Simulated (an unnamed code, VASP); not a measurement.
## Li: VASP beside the unnamed code

INCAR

```
  PREC = Accurate
  ENCUT = 600
  EDIFF = 1E-7
  ISMEAR = 0
  SIGMA = 0.1
  LREAL = False
  LASPH = True
  NELM = 80
  ALGO = Fast
  ISIF = 3
  LWAVE = False
  LCHARG = False
  GGA = PE
  IBRION = 2
  NSW = 100
  EDIFFG = -0.01
```

KPOINTS

```
Automatic mesh
0
Gamma
  26 26 26
```

Contents of POSCAR:

```
Li
1.0
   -1.5060267824      1.5060267824      2.1792916413
    1.5060267824     -1.5060267824      2.1792916413
    1.5060267824      1.5060267824     -2.1792916413
Li
1
Direct
    0.5000000000      0.5000000000      0.0000000000
```

Input for the unnamed code:

```yaml
crystal:
  lattice:
    - [-1.5060267824, 1.5060267824, 2.1792916413]
    - [1.5060267824, -1.5060267824, 2.1792916413]
    - [1.5060267824, 1.5060267824, -2.1792916413]
  atoms:
    - { symbol: Li, position: [0.5, 0.5, 0.0] }
basis:
  ecutwfc: 420
kpoints:
  mp_grid: { grid: [26, 26, 26] }
hamiltonian:
  xc: pbe
scf:
  occupations: { method: gaussian, width: 0.1 }
output:
  forces: true
  stress: true
  eigenvalues: true
relax:
  adjacent_minimum: "off"
  f_tol: 0.01
  max_steps: 80
  cell: { stress_tol: 0.05 }
```

Alike in both runs: task relaxation of cell and atoms; functional PBE; k mesh 26 × 26 × 26; occupations gaussian, width 0.1 eV; no spin polarisation.

```csv
,VASP,unnamed code
version,VASP 6.6.1,unnamed code
potentials or method,"VASP PAW PBE potentials, release 64 (Li_sv)","scalar-relativistic, plane waves, PAW"
plane-wave cutoff (eV),600,420
valence electrons in the cell,3,3
```

|  | VASP | unnamed code | unnamed code less VASP |
| --- | --- | --- | --- |
| gap on the k mesh at the Fermi level, each at its own relaxed structure (eV) | none | none | - |
| relaxed volume (Å³/atom) | 20.07 | 20.21 | +0.147 |
| relaxed length of the cell vector where the two differ most in proportion (Å) | 3.061 | 3.068 | +0.0067 |

A gap of «none» marks a metal or a gap that the smearing closes.

Noted on VASP's run: the cutoff is under 1.25 times that of the potentials, so the pressure is a little rough.

Time and hardware:

|  | VASP | unnamed code |
| --- | --- | --- |
| wall time | not given | 40 s |
| run on | 1 core | 1 thread |
| processor | Intel Xeon 6975P-C (Granite Rapids) | Arm Neoverse V2 |
| launch command | `mpirun -np 1 vasp_std > vasp.out` | `dft run input.yaml --threads 1 --pin off --max-ram 2560MiB --backend cpu --events-out ev --progress --plain --runs-dir out` |

Each run was timed once on a host shared with other jobs, which can slow it. The unnamed code's time covers its whole relaxation, of 4 steps. The unnamed code was a development build.
